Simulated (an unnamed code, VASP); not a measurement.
**Two plane-wave programs on TaBiO**

File INCAR:

```
PREC = Accurate ; ENCUT = 700
EDIFF = 1E-7 ; ISMEAR = 0
SIGMA = 0.15 ; LREAL = False
LASPH = True ; NELM = 120
ALGO = Normal ; ISIF = 3
LWAVE = False ; LCHARG = False
GGA = PE ; IBRION = 2
NSW = 36 ; EDIFFG = -0.08
GGA_COMPAT = False ; NELMIN = 4
```

KPOINTS

```
regular mesh
0
Gamma
  5 5 5
```

Contents of POSCAR:

```
TaBiO
1.0
    0.0000000000      2.4353589000      7.1699584800
    1.6837387800      0.0000000000      7.1699584800
    1.6837387800      2.4353589000      0.0000000000
Ta Bi O
1 1 1
Direct
    0.3289448600      0.3289448600      0.6710551400
    0.6676142200      0.6676142200      0.3323857800
    0.0034379400      0.0034379400      0.9965620600
```

Input for the unnamed code:

```yaml
crystal:
  lattice:
    - [0.0, 2.4353589, 7.16995848]
    - [1.68373878, 0.0, 7.16995848]
    - [1.68373878, 2.4353589, 0.0]
  atoms:
    - { symbol: Ta, position: [0.32894486, 0.32894486, 0.67105514] }
    - { symbol: Bi, position: [0.66761422, 0.66761422, 0.33238578] }
    - { symbol: O, position: [0.00343794, 0.00343794, 0.99656206] }
basis:
  ecutwfc: 420
kpoints:
  mp_grid: { grid: [5, 5, 5] }
hamiltonian:
  xc: pbe
scf:
  occupations: { method: gaussian, width: 0.15 }
  lower_state_search: "off"
output:
  forces: true
  stress: true
  eigenvalues: true
relax:
  adjacent_minimum: "off"
  f_tol: 0.08
  max_steps: 16
  cell: { stress_tol: 0.8 }
```

Change from the starting cell: species swapped into the TaNbW type (Fmm2, No. 42).

Alike in both runs: task relaxation of cell and atoms; functional PBE; k mesh 5 × 5 × 5; occupations gaussian, width 0.15 eV; no spin polarisation.

|  | VASP | unnamed code |
| --- | --- | --- |
| version | VASP 6.6.1 | unnamed code |
| potentials or method | VASP PAW PBE potentials, release 64 (Ta_sv_GW, Bi_d, O) | scalar-relativistic, plane waves, PAW |
| plane-wave cutoff (eV) | 700 | 420 |
| valence electrons in the cell | 34 | 34 |

The unnamed code gave:

* gap on the k mesh at the Fermi level, each at its own relaxed structure (eV): none
* relaxed volume (Å³/atom): 22.73
* relaxed length of the cell vector where the two differ most in proportion (Å): 7.588

**Question.** What did VASP give for the same quantities?

**Answer.** gap on the k mesh at the Fermi level, each at its own relaxed structure (eV): none; relaxed volume (Å³/atom): 22.36; relaxed length of the cell vector where the two differ most in proportion (Å): 7.485.

A gap of «none» marks a metal or a gap that the smearing closes.

The k mesh is coarse, so the values compare programs but aren't converged. Neither program's run includes spin-orbit coupling.

Run times:

|  | unnamed code | VASP |
| --- | --- | --- |
| wall time | 78 s | not given |
| run on | 1 thread | 1 core |
| processor | Arm Neoverse V2 | Intel Xeon 6975P-C (Granite Rapids) |
| launch command | `dft run input.yaml --threads 1 --pin off --max-ram 2560MiB --backend cpu --events-out ev --progress --plain --runs-dir out` | `mpirun -np 1 vasp_std > vasp.out` |

Each run was timed once on a host shared with other jobs, which can slow it. The unnamed code's time covers its whole relaxation, of 17 steps. The unnamed code was a development build.
